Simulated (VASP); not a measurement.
# Li2SbMo3 (P4/mmm) in VASP: notebook

Li2SbMo3 is run at these levels: PBE; tasks: single point, relaxation of cell and atoms.

All numbers are computed with VASP 6.6.1; they aren't measurements. Logs are shortened: lines on timing, memory, paths and dates and some standing lists are left out, and cuts for length are marked.

**1. The cell of the first run**

It takes space group P4/mmm (No. 123, tetragonal). The conventional cell has a = 3.621 Å, b = 3.621 Å, c = 10.664 Å, α = 90.00°, β = 90.00°, γ = 90.00°. Within 3.9 Å of Li (site symmetry 4mm) lie 1 Sb at 2.87 Å and 8 Mo at 3.06 to 3.84 Å and 4 Li at 3.62 Å. Within 3.4 Å of Sb (site symmetry 4/mmm) lie 4 Mo at 2.56 Å and 2 Li at 2.87 Å. Within 3.4 Å of Mo (site symmetry mmm) lie 4 Mo at 2.56 Å and 4 Li at 3.06 Å. Within 3.4 Å of Mo (site symmetry 4/mmm) lie 4 Sb at 2.56 Å.

The cell was generated, and may not be a known phase.

**2. Single point, PBE**

INCAR reads:

```
SYSTEM = Li2SbMo3
PREC = Accurate
ENCUT = 520
EDIFF = 1E-7
ISMEAR = 0
SIGMA = 0.1
LREAL = .False.
LASPH = .True.
NELM = 60
ALGO = Normal
ISIF = 2
LWAVE = .False.
LCHARG = .True.
GGA = PE
LELF = .True.
LVHAR = .True.
NBANDS = 36
```

KPOINTS reads:

```
Automatic mesh
0
Gamma
  6 6 2
  0 0 0
```

POSCAR reads:

```
Li2SbMo3
1.0
    3.6212991502      0.0000000000      0.0000000000
    0.0000000000      3.6212991502      0.0000000000
    0.0000000000      0.0000000000     10.6638847313
Li Sb Mo
2 1 3
Direct
    0.5000000000      0.5000000000      0.2687352966
    0.5000000000      0.5000000000      0.7312647034
    0.5000000000      0.5000000000      0.0000000000
    0.0000000000      0.5000000000      0.5000000000
    0.5000000000      0.0000000000      0.5000000000
    0.0000000000      0.0000000000      0.0000000000
```

Potentials or basis: VASP PAW PBE potentials, release 64 (Li_sv, Sb, Mo_sv).

Command:

```sh
cat potpaw_PBE.64/Li_sv/POTCAR potpaw_PBE.64/Sb/POTCAR potpaw_PBE.64/Mo_sv/POTCAR > POTCAR
mpirun -np 1 vasp_std > vasp.out
```

OUTCAR:

```text
SYSTEM = Li2SbMo3
   PREC = Accurate
   ENCUT = 520
   EDIFF = 1E-7
   ISMEAR = 0
   LREAL = .False.
   LASPH = .True.
   NELM = 60
   ISIF = 2
   GGA = PE

 ion  position               nearest neighbor table
   1  0.500  0.500  0.269-   3 2.87
   2  0.500  0.500  0.731-   3 2.87
   3  0.500  0.500  0.000-   6 2.56   6 2.56   6 2.56   6 2.56   1 2.87   2 2.87
   4  0.000  0.500  0.500-   5 2.56   5 2.56   5 2.56   5 2.56
   5  0.500  0.000  0.500-   4 2.56   4 2.56   4 2.56   4 2.56
   6  0.000  0.000  0.000-   3 2.56   3 2.56   3 2.56   3 2.56

  LATTYP: Found a simple tetragonal cell.
 ALAT       =     3.6212991502
 C/A-ratio  =     2.9447676894

  Lattice vectors:

 A1 = (   3.6212991502,   0.0000000000,   0.0000000000)
 A2 = (   0.0000000000,   3.6212991502,   0.0000000000)
 A3 = (   0.0000000000,   0.0000000000,  10.6638847313)

Analysis of symmetry for initial positions (statically):
=====================================================================
 Subroutine PRICEL returns:
 Original cell was already a primitive cell.

 Routine SETGRP: Setting up the symmetry group for a
 simple tetragonal supercell.

 Subroutine GETGRP returns: Found 16 space group operations
 (whereof 16 operations were pure point group operations)
 out of a pool of 16 trial point group operations.

The static configuration has the point symmetry D_4h.

Analysis of symmetry for dynamics (positions and initial velocities):
=====================================================================
 Subroutine PRICEL returns:
 Original cell was already a primitive cell.

 Routine SETGRP: Setting up the symmetry group for a
 simple tetragonal supercell.

 Subroutine GETGRP returns: Found 16 space group operations
 (whereof 16 operations were pure point group operations)
 out of a pool of 16 trial point group operations.

The dynamic configuration has the point symmetry D_4h.

 Subroutine INISYM returns: Found 16 space group operations
 (whereof 16 operations are pure point group operations),
 and found     1 'primitive' translations

----------------------------------------------------------------------------------------

                                     Primitive cell

  volume of cell :     139.8441

  direct lattice vectors                    reciprocal lattice vectors
     3.621299150  0.000000000  0.000000000     0.276143991  0.000000000  0.000000000
     0.000000000  3.621299150  0.000000000     0.000000000  0.276143991  0.000000000
     0.000000000  0.000000000 10.663884731     0.000000000  0.000000000  0.093774457

  length of vectors
     3.621299150  3.621299150 10.663884731     0.276143991  0.276143991  0.093774457

  position of ions in fractional coordinates (direct lattice)
     0.500000000  0.500000000  0.268735297
     0.500000000  0.500000000  0.731264703
     0.500000000  0.500000000  0.000000000
     0.000000000  0.500000000  0.500000000
     0.500000000  0.000000000  0.500000000
     0.000000000  0.000000000  0.000000000

  ion indices of the primitive-cell ions
   primitive index   ion index
                 1           1
                 2           2
                 3           3
                 4           4
                 5           5
                 6           6

----------------------------------------------------------------------------------------

 KPOINTS: Automatic mesh

Automatic generation of k-mesh.
 Grid dimensions read from file:
 generate k-points for:    6    6    2

 Generating k-lattice:

  Cartesian coordinates                     Fractional coordinates (reciprocal lattice)
     0.046023999  0.000000000  0.000000000     0.166666667  0.000000000  0.000000000
     0.000000000  0.046023999  0.000000000     0.000000000  0.166666667  0.000000000
     0.000000000  0.000000000  0.046887228     0.000000000  0.000000000  0.500000000

  Length of vectors
     0.046023999  0.046023999  0.046887228

  Shift w.r.t. Gamma in fractional coordinates (k-lattice)
     0.000000000  0.000000000  0.000000000

 Subroutine IBZKPT returns following result:
 ===========================================

 Found     20 irreducible k-points:

 Following reciprocal coordinates:
            Coordinates               Weight
  0.000000  0.000000  0.000000      1.000000
  0.166667  0.000000  0.000000      4.000000
  0.333333  0.000000  0.000000      4.000000
  0.500000  0.000000  0.000000      2.000000
  0.166667  0.166667  0.000000      4.000000
  0.333333  0.166667  0.000000      8.000000
[... 12 lines left out ...]
  0.500000  0.333333  0.500000      4.000000
  0.500000  0.500000  0.500000      1.000000
   k-points           NKPTS =     20   k-points in BZ     NKDIM =     20   number of bands    NBANDS=     36
   number of dos      NEDOS =    301   number of ions     NIONS =      6
   total plane-waves  NPLWV =  62720
   dimension x,y,z NGX =    28 NGY =   28 NGZ =   80
   dimension x,y,z NGXF=    56 NGYF=   56 NGZF=  160
   ions per type =               2   1   3
   NGX,Y,Z   is equivalent  to a cutoff of  12.85, 12.85, 12.47 a.u.
   NGXF,Y,Z  is equivalent  to a cutoff of  25.71, 25.71, 24.94 a.u.
 SYSTEM =  Li2SbMo3
   PREC   = accura    normal or accurate (medium, high low for compatibility)
   ISTART =      0    job   : 0-new  1-cont  2-samecut
   ICHARG =      2    charge: 1-file 2-atom 10-const
   ISPIN  =      1    spin polarized calculation?
   LNONCOLLINEAR =      F non collinear calculations
   LSORBIT =      F    spin-orbit coupling
   LASPH  =      T    aspherical Exc in radial PAW
   ENCUT  =  520.0 eV  38.22 Ry    6.18 a.u.   6.73  6.73 19.83*2*pi/ulx,y,z
   NELM   =     60;   NELMIN=  2; NELMDL= -5     # of ELM steps
   EDIFF  = 0.1E-06   stopping-criterion for ELM
   LREAL  =      F    real-space projection
   EDIFFG = 0.1E-05   stopping-criterion for IOM
   NSW    =      0    number of steps for IOM
   IBRION =     -1    ionic relax: 0-MD 1-quasi-New 2-CG
   NFREE  =      0    steps in history (QN), initial steepest desc. (CG)
   ISIF   =      2    stress and relaxation
   ISYM   =      2    0-nonsym 1-usesym 2-fastsym
   POTIM  = 0.5000    time-step for ionic-motion
   TEBEG  =    0.0;   TEEND  =   0.0 temperature during run
   PSTRESS=    0.0 pullay stress
   NELECT =      53.0000    total number of electrons
   NUPDOWN=      -1.0000    fix difference up-down
   EMIN   =  10.00;   EMAX   =-10.00  energy-range for DOS
   EFERMI =   0.00;   METHOD = LEGACY
   ISMEAR =     0;   SIGMA  =   0.10  broadening in eV -4-tet -1-fermi 0-gaus
   EFERMI_NEDOS =   21; number of points for ismear=-14 and -15
   IALGO  =     38    algorithm
   IMIX   =      4    mixing-type and parameters
     AMIX     =   0.40;   BMIX     =  1.00
     AMIX_MAG =   1.60;   BMIX_MAG =  1.00
  volume/ion in A,a.u.               =      23.31       157.29
  Fermi-wavevector in a.u.,A,eV,Ry     =   1.184728  2.238812 19.096876  1.403581
  Thomas-Fermi vector in A             =   2.320936
   LORBIT       =      0    0 simple, 1 ext, 2 COOP (PROOUT), +10 PAW based schemes
   GGA     = PE    functional components
   LHFCALC =     F    Hartree Fock is set to
   AEXX    =    0.0000 exact exchange contribution
   IVDW    =     0    specifies the selected vdW correction
   LEPSILON=     F    determine dielectric tensor
   LRPA    =     F    only Hartree local field effects (RPA)
 non-spin polarized calculation
 Gauss-broadening in eV      SIGMA  =   0.10
  energy-cutoff  :      520.00
  volume of cell :      139.84
 maximum number of plane-waves:      3816
 NGX is ok and might be reduce to    28

 number of electron      52.9999990 magnetization

 Free energy of the ion-electron system (eV)
  ---------------------------------------------------
  ext. energy  EPLUGINS =         0.00000000
  ---------------------------------------------------
  free energy    TOTEN  =       -34.89995256 eV

  energy without entropy =      -34.85629941  energy(sigma->0) =      -34.87812598

 E-fermi :   5.1505     XC(G=0):  -9.3504

 val. band max:        5.1466876659   @ k =   0.5000   0.0000   0.0000
 cond. band min:       5.1672763397   @ k =   0.3333   0.3333   0.0000
 fundamental gap:      0.0205886738
 Fermi energy:         5.1504655509

 k-point     1 :       0.0000    0.0000    0.0000
  band No.  band energies     occupation
      1     -55.7506      2.00000
      2     -55.6503      2.00000
      3     -55.3029      2.00000
      4     -41.2506      2.00000
      5     -41.2506      2.00000
      6     -30.3241      2.00000
[... 28 lines left out ...]
     35       9.5867      0.00000
     36      10.3852      0.00000

 k-point     2 :       0.1667    0.0000    0.0000
  band No.  band energies     occupation
      1     -55.7208      2.00000
      2     -55.6495      2.00000
      3     -55.3331      2.00000
      4     -41.2505      2.00000
      5     -41.2504      2.00000
      6     -30.2478      2.00000
[... 28 lines left out ...]
     35       9.1437      0.00000
     36       9.8375      0.00000

 k-point     3 :       0.3333    0.0000    0.0000
  band No.  band energies     occupation
      1     -55.6480      2.00000
      2     -55.6393      2.00000
      3     -55.4154      2.00000
      4     -41.2501      2.00000
      5     -41.2501      2.00000
      6     -30.0899      2.00000
[... 28 lines left out ...]
     35       8.4376      0.00000
     36       9.0554      0.00000

 k-point     4 :       0.5000    0.0000    0.0000
  band No.  band energies     occupation
      1     -55.6472      2.00000
      2     -55.5276      2.00000
      3     -55.5275      2.00000
      4     -41.2499      2.00000
      5     -41.2499      2.00000
      6     -30.1089      2.00000
[... 28 lines left out ...]
     35       7.3565      0.00000
     36       9.1537      0.00000

 k-point     5 :       0.1667    0.1667    0.0000
  band No.  band energies     occupation
      1     -55.6947      2.00000
      2     -55.6485      2.00000
      3     -55.3589      2.00000
      4     -41.2503      2.00000
      5     -41.2503      2.00000
      6     -30.3834      2.00000
[... 499 lines left out ...]
 k-point    18 :       0.3333    0.3333    0.5000
  band No.  band energies     occupation
      1     -55.6435      2.00000
      2     -55.5808      2.00000
      3     -55.4687      2.00000
      4     -41.2496      2.00000
      5     -41.2496      2.00000
      6     -30.5001      2.00000
[... 28 lines left out ...]
     35       8.1228      0.00000
     36       8.2074      0.00000

 k-point    19 :       0.5000    0.3333    0.5000
  band No.  band energies     occupation
      1     -55.6420      2.00000
      2     -55.5239      2.00000
      3     -55.5239      2.00000
      4     -41.2494      2.00000
      5     -41.2494      2.00000
      6     -30.4496      2.00000
[... 28 lines left out ...]
     35       8.0881      0.00000
     36       8.5758      0.00000

 k-point    20 :       0.5000    0.5000    0.5000
  band No.  band energies     occupation
      1     -55.6402      2.00000
      2     -55.5227      2.00000
      3     -55.5227      2.00000
      4     -41.2493      2.00000
      5     -41.2492      2.00000
      6     -30.5660      2.00000
[... 28 lines left out ...]
     35       8.1585      0.00000
     36       8.1585      0.00000

------------------------ aborting loop because EDIFF is reached ----------------------------------------

  FORCE on cell =-STRESS in cart. coord.  units (eV):
  Direction    XX          YY          ZZ          XY          YZ          ZX
  --------------------------------------------------------------------------------------
  -------------------------------------------------------------------------------------
  Total        0.0045857      0.0045857     -0.0467624      0.0000000      0.0000000     -0.0000000
  in kB        0.0525376      0.0525376     -0.5357513      0.0000000      0.0000000     -0.0000000
  external PRESSURE =      -0.1435587 kB  Pullay stress =       0.0000000 kB

 VOLUME and BASIS-vectors are now :
 -----------------------------------------------------------------------------
  energy-cutoff  :      520.00
  volume of cell :      139.84
      direct lattice vectors                 reciprocal lattice vectors
     3.621299150  0.000000000  0.000000000     0.276143991  0.000000000  0.000000000
     0.000000000  3.621299150  0.000000000     0.000000000  0.276143991  0.000000000
     0.000000000  0.000000000 10.663884731     0.000000000  0.000000000  0.093774457

 POSITION                                       TOTAL-FORCE (eV/Angst)
 -----------------------------------------------------------------------------------
      1.81065      1.81065      2.86576        -0.000000      0.000000      0.003270
      1.81065      1.81065      7.79812         0.000000      0.000000     -0.003270
      1.81065      1.81065      0.00000         0.000000      0.000000      0.000000
      0.00000      1.81065      5.33194         0.000000      0.000000      0.000000
      1.81065      0.00000      5.33194         0.000000      0.000000      0.000000
      0.00000      0.00000      0.00000         0.000000      0.000000      0.000000
 -----------------------------------------------------------------------------------
    total drift:                                0.000000      0.000000      0.000000

  FREE ENERGIE OF THE ION-ELECTRON SYSTEM (eV)
  ---------------------------------------------------
  free  energy   TOTEN  =       -34.8999525569 eV

  energy  without entropy=      -34.8562994102  energy(sigma->0) =      -34.87812598
```

Run time: 2.9 min. Hardware: 1 thread of AMD EPYC 9755, shared host; peak memory 0.25 GiB.

What came out:

* Free energy: -34.9000 eV
* Largest force: 0.003 eV/Å
* Band gap on the k mesh: zero (an odd number of electrons rules out a gap without spin polarisation)

Forces in eV/Å, atoms in the order of the input:
```
Li   0.000  0.000  0.003
Li   0.000  0.000 -0.003
Sb   0.000  0.000  0.000
Mo   0.000  0.000  0.000
Mo   0.000  0.000  0.000
Mo   0.000  0.000  0.000
```

Caveat: the cutoff is under 1.25 times the usual one of these potentials, so pressure, stress and relaxed cells hold a basis-set (Pulay) error; spin-orbit coupling is left out, which moves the levels of the heavy elements.

(Continued in part 2 of 3.)

The gap in the log of VASP goes by the Fermi energy; the results here count the filled bands.